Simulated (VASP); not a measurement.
# GaN (Fm-3m) in VASP: elastic constants with LDA

Aim: the elastic constants of GaN with LDA.

All numbers are computed with VASP 6.6.1; they aren't measurements. Logs are shortened: lines on timing, memory, paths and dates and some standing lists are left out, and cuts for length are marked.

## 1. The cell of the first run

Symmetry: Fm-3m, No. 225, cubic system. The conventional cell has a = 4.270 Å, b = 4.270 Å, c = 4.270 Å, α = 90.00°, β = 90.00°, γ = 90.00°. Within 2.8 Å of Ga (site symmetry m-3m) lie 6 N at 2.14 Å. N (site symmetry m-3m) has 6 Ga at 2.14 Å within 2.8 Å.

## 2. Elastic constants, LDA

Contents of INCAR:

```
SYSTEM = GaN
PREC = Accurate
ENCUT = 600
EDIFF = 1E-8
ISMEAR = -1
SIGMA = 0.01
LREAL = .FALSE.
LASPH = .TRUE.
NELM = 80
ALGO = Normal
ISIF = 3
LWAVE = .FALSE.
LCHARG = .FALSE.
GGA = CA
IBRION = 6
NFREE = 2
POTIM = 0.015
NSW = 1
```

Contents of KPOINTS:

```
regular mesh
0
G
  9 9 9
  0 0 0
```

Contents of POSCAR:

```
GaN
1.0
    0.0000000000      2.1352350000      2.1352350000
    2.1352350000      0.0000000000      2.1352350000
    2.1352350000      2.1352350000      0.0000000000
Ga N
1 1
Direct
    0.0000000000      0.0000000000      0.0000000000
    0.5000000000      0.5000000000      0.5000000000
```

Potentials or basis: VASP PAW LDA potentials, release 64 (Ga_d, N).

Launch:

```
> cat potpaw_LDA.64/Ga_d/POTCAR potpaw_LDA.64/N/POTCAR > POTCAR
> mpirun -np 1 vasp_std > vasp.out
```

OUTCAR:

```text
SYSTEM = GaN
   PREC = Accurate
   ENCUT = 600
   EDIFF = 1E-8
   ISMEAR = -1
   LREAL = .FALSE.
   LASPH = .TRUE.
   NELM = 80
   ISIF = 3
   GGA = CA
   IBRION = 6
   NFREE = 2
   POTIM = 0.015
   NSW = 1

 ion  position               nearest neighbor table
   1  0.000  0.000  0.000-   2 2.14   2 2.14   2 2.14   2 2.14   2 2.14   2 2.14
   2  0.500  0.500  0.500-   1 2.14   1 2.14   1 2.14   1 2.14   1 2.14   1 2.14

  LATTYP: Found a face centered cubic cell.
 ALAT       =     4.2704700000

  Lattice vectors:

 A1 = (   0.0000000000,   2.1352350000,   2.1352350000)
 A2 = (   2.1352350000,   0.0000000000,   2.1352350000)
 A3 = (   2.1352350000,   2.1352350000,   0.0000000000)

Analysis of symmetry for initial positions (statically):
=====================================================================
 Subroutine PRICEL returns:
 Original cell was already a primitive cell.

 Routine SETGRP: Setting up the symmetry group for a
 face centered cubic supercell.

 Subroutine GETGRP returns: Found 48 space group operations
 (whereof 48 operations were pure point group operations)
 out of a pool of 48 trial point group operations.

The static configuration has the point symmetry O_h .

Analysis of symmetry for dynamics (positions and initial velocities):
=====================================================================
 Subroutine PRICEL returns:
 Original cell was already a primitive cell.

 Routine SETGRP: Setting up the symmetry group for a
 face centered cubic supercell.

 Subroutine GETGRP returns: Found 48 space group operations
 (whereof 48 operations were pure point group operations)
 out of a pool of 48 trial point group operations.

The dynamic configuration has the point symmetry O_h .

 Subroutine INISYM returns: Found 48 space group operations
 (whereof 48 operations are pure point group operations),
 and found     1 'primitive' translations

----------------------------------------------------------------------------------------

                                     Primitive cell

  volume of cell :      19.4700

  direct lattice vectors                    reciprocal lattice vectors
     0.000000000  2.135235000  2.135235000    -0.234166263  0.234166263  0.234166263
     2.135235000  0.000000000  2.135235000     0.234166263 -0.234166263  0.234166263
     2.135235000  2.135235000  0.000000000     0.234166263  0.234166263 -0.234166263

  length of vectors
     3.019678296  3.019678296  3.019678296     0.405587864  0.405587864  0.405587864

  position of ions in fractional coordinates (direct lattice)
     0.000000000  0.000000000  0.000000000
     0.500000000  0.500000000  0.500000000

  ion indices of the primitive-cell ions
   primitive index   ion index
                 1           1
                 2           2

----------------------------------------------------------------------------------------

 KPOINTS: regular mesh

Automatic generation of k-mesh.
 Grid dimensions read from file:
 generate k-points for:    9    9    9

 Generating k-lattice:

  Cartesian coordinates                     Fractional coordinates (reciprocal lattice)
    -0.026018474  0.026018474  0.026018474     0.111111111  0.000000000  0.000000000
     0.026018474 -0.026018474  0.026018474     0.000000000  0.111111111  0.000000000
[... 109 lines left out ...]

  FORCE on cell =-STRESS in cart. coord.  units (eV):
  Direction    XX          YY          ZZ          XY          YZ          ZX
  --------------------------------------------------------------------------------------
  -------------------------------------------------------------------------------------
  Total       -1.5454378     -1.5454378     -1.5454378     -0.0000000     -0.0000000      0.0000000
  in kB     -127.1730445   -127.1730445   -127.1730445     -0.0000000     -0.0000000      0.0000000
  external PRESSURE =    -127.1730445 kB  Pullay stress =       0.0000000 kB
[... 89 lines left out ...]
  FREE ENERGIE OF THE ION-ELECTRON SYSTEM (eV)
  ---------------------------------------------------
  free  energy   TOTEN  =       -13.0573283256 eV

  energy  without entropy=      -13.0573283256  energy(sigma->0) =      -13.05732833

[... ionic steps 4 to 14 ...]

--------------------------------------- Ionic step       15  -------------------------------------------

 number of electron      18.0000003 magnetization

------------------------ aborting loop because EDIFF is reached ----------------------------------------
[... 67 lines left out ...]
--------------------------------------- Ionic step       17  -------------------------------------------

 number of electron      18.0000006 magnetization

 Free energy of the ion-electron system (eV)
  ---------------------------------------------------
  ext. energy  EPLUGINS =         0.00000000
  ---------------------------------------------------
  free energy    TOTEN  =       -13.03804234 eV

  energy without entropy =      -13.03804234  energy(sigma->0) =      -13.03804234

 E-fermi :   7.4773     XC(G=0): -13.3025

 val. band max:        7.2700227772   @ k =   0.0000  -0.2222   0.1111
 cond. band min:       7.7390949407   @ k =   0.4444   0.4444   0.0000
 fundamental gap:      0.4690721635
 Fermi energy:         7.4772684151

 k-point     1 :       0.0000    0.0000    0.0000
  band No.  band energies     occupation
      1      -9.6004      2.00000
      2      -6.8154      2.00000
      3      -6.8154      2.00000
      4      -6.8154      2.00000
      5      -6.7259      2.00000
      6      -6.7256      2.00000
      7       6.7977      2.00000
      8       6.7985      2.00000
      9       6.7985      2.00000
     10       9.2446      0.00000
     11      21.7531      0.00000
     12      21.7531      0.00000
     13      21.7659      0.00000
[... 354 lines left out ...]
  band No.  band energies     occupation
      1      -8.2833      2.00000
      2      -6.9778      2.00000
      3      -6.6260      2.00000
      4      -6.5635      2.00000
      5      -6.5634      2.00000
      6      -4.0082      2.00000
      7       0.7257      2.00000
      8       4.3996      2.00000
      9       4.4004      2.00000
     10       7.7391      0.00000
     11      15.1055      0.00000
     12      18.5552      0.00000
     13      21.0784      0.00000

 [... further k-points ...]
[... 5 lines left out ...]
  --------------------------------------------------------------------------------------
  -------------------------------------------------------------------------------------
  Total       -1.5346605     -1.5459431     -1.5459431     -0.0000000      0.0000000      0.0000000
  in kB     -126.2861930   -127.2146307   -127.2146307     -0.0000000      0.0000000      0.0000000
  external PRESSURE =    -126.9051514 kB  Pullay stress =       0.0000000 kB
[... 17 lines left out ...]
  FREE ENERGIE OF THE ION-ELECTRON SYSTEM (eV)
  ---------------------------------------------------
  free  energy   TOTEN  =       -13.0380423449 eV

  energy  without entropy=      -13.0380423449  energy(sigma->0) =      -13.03804234

 INTERNAL STRAIN TENSORS FROM STRAINED CELLS
 ============================================

 INTERNAL STRAIN TENSOR FOR ION    1 for displacements in x,y,z  (eV/Angst):
          X           Y           Z          XY          YZ          ZX
  --------------------------------------------------------------------------------
  x     0.00000     0.00000     0.00000     0.00000     0.00000     0.00000
  y     0.00000    -0.00000    -0.00000     0.00000     0.00000     0.00000
  z    -0.00000    -0.00000    -0.00000    -0.00000    -0.00000     0.00000

 INTERNAL STRAIN TENSORS FROM DISPLACED ATOMS
 ============================================

 INTERNAL STRAIN TENSOR FOR ION    1 for displacements in x,y,z  (eV/Angst):
          X           Y           Z          XY          YZ          ZX
  --------------------------------------------------------------------------------
  x     0.00000     0.00000     0.00000     0.00000     0.00000     0.00000
  y     0.00000     0.00000     0.00000     0.00000     0.00000     0.00000
  z     0.00000     0.00000     0.00000     0.00000     0.00000     0.00000

 INTERNAL STRAIN TENSOR FOR ION    2 for displacements in x,y,z  (eV/Angst):
          X           Y           Z          XY          YZ          ZX
  --------------------------------------------------------------------------------
  x     0.00000     0.00000     0.00000     0.00000     0.00000     0.00000
  y     0.00000     0.00000     0.00000     0.00000     0.00000     0.00000
  z     0.00000     0.00000     0.00000     0.00000     0.00000     0.00000

 Eigenvectors and eigenvalues of the dynamical matrix
 ----------------------------------------------------

   1 f  =    5.151592 THz    32.368406 2PiTHz  171.838607 cm-1    21.305262 meV
             X         Y         Z           dx          dy          dz
      0.000000  0.000000  0.000000    -0.156858   -0.378726    0.000000
      2.135235  2.135235  2.135235     0.349023    0.842701    0.000000
[... 21 lines left out ...]
   6 f/i=    0.005585 THz     0.035092 2PiTHz    0.186300 cm-1     0.023098 meV
             X         Y         Z           dx          dy          dz
      0.000000  0.000000  0.000000     0.003669   -0.034704   -0.911452
      2.135235  2.135235  2.135235     0.001649   -0.015597   -0.409624

--------------------------------------------------------------------------------------------------------

 ELASTIC MODULI CONTR FROM IONIC RELAXATION (kBar)
 Direction    XX          YY          ZZ          XY          YZ          ZX
 --------------------------------------------------------------------------------
 XX           0.0000      0.0000      0.0000      0.0000      0.0000      0.0000
 YY           0.0000      0.0000      0.0000      0.0000      0.0000      0.0000
 ZZ           0.0000      0.0000      0.0000      0.0000      0.0000      0.0000
 XY           0.0000      0.0000      0.0000      0.0000      0.0000      0.0000
 YZ           0.0000      0.0000      0.0000      0.0000      0.0000      0.0000
 ZX           0.0000      0.0000      0.0000      0.0000      0.0000      0.0000
 --------------------------------------------------------------------------------

 TOTAL ELASTIC MODULI (kBar)
 Direction    XX          YY          ZZ          XY          YZ          ZX
 --------------------------------------------------------------------------------
 XX        2897.8574   1570.2642   1570.2642     -0.0000     -0.0000     -0.0000
 YY        1570.2642   2897.8574   1570.2642     -0.0000      0.0000      0.0000
 ZZ        1570.2642   1570.2642   2897.8574     -0.0000     -0.0000     -0.0000
 XY          -0.0000     -0.0000     -0.0000   2085.5953     -0.0000      0.0000
 YZ          -0.0000      0.0000     -0.0000     -0.0000   2085.5953      0.0000
 ZX          -0.0000      0.0000     -0.0000      0.0000      0.0000   2085.5953
 --------------------------------------------------------------------------------
```

It took 3.1 min on 1 thread of Intel Xeon 6975P-C, shared host; peak memory 0.24 GiB.

Results:

| Quantity | Value |
| --- | --- |
| Elastic constants C11, C12, C44 | 277, 144, 209 GPa |
| Voigt bulk modulus | 189 GPa |
| Highest phonon frequency at Γ, LO-TO splitting left out | 172 cm⁻¹ |

Phonon frequencies in cm⁻¹ (negative: imaginary):
| q point | frequencies |
| --- | --- |
| (0.000, 0.000, 0.000) | 0 0 0 172 172 172 |

Elastic tensor in Voigt notation (GPa, in the Cartesian axes of the cell as first typed):
```
277 144 144   0   0   0
144 277 144   0   0   0
144 144 277   0   0   0
  0   0   0 209   0   0
  0   0   0   0 209   0
  0   0   0   0   0 209
```

Clamped-ion elastic tensor (GPa):
```
277 144 144   0   0   0
144 277 144   0   0   0
144 144 277   0   0   0
  0   0   0 209   0   0
  0   0   0   0 209   0
  0   0   0   0   0 209
```

Note on the elastic constants: the cell is under a tension of 12.7 GPa (a pressure of −12.7 GPa), the mean of the first three numbers on OUTCAR's first "in kB" line. VASP's IBRION = 6 tables leave the pressure out of the nine constants of the upper-left block (C11, C12, …, C33). This is a convention, and it matters only for a stressed cell: the moduli and the test of stability need the slopes of stress against strain, which include it. So 12.7 GPa was taken from those nine, and the others, such as C44, are unchanged. That makes C11 277 GPa in place of 290, and the Voigt bulk modulus 189 GPa in place of 201. The table in the OUTCAR excerpt is as VASP printed it.

Caveat: the cell is under stress, which shifts elastic constants.
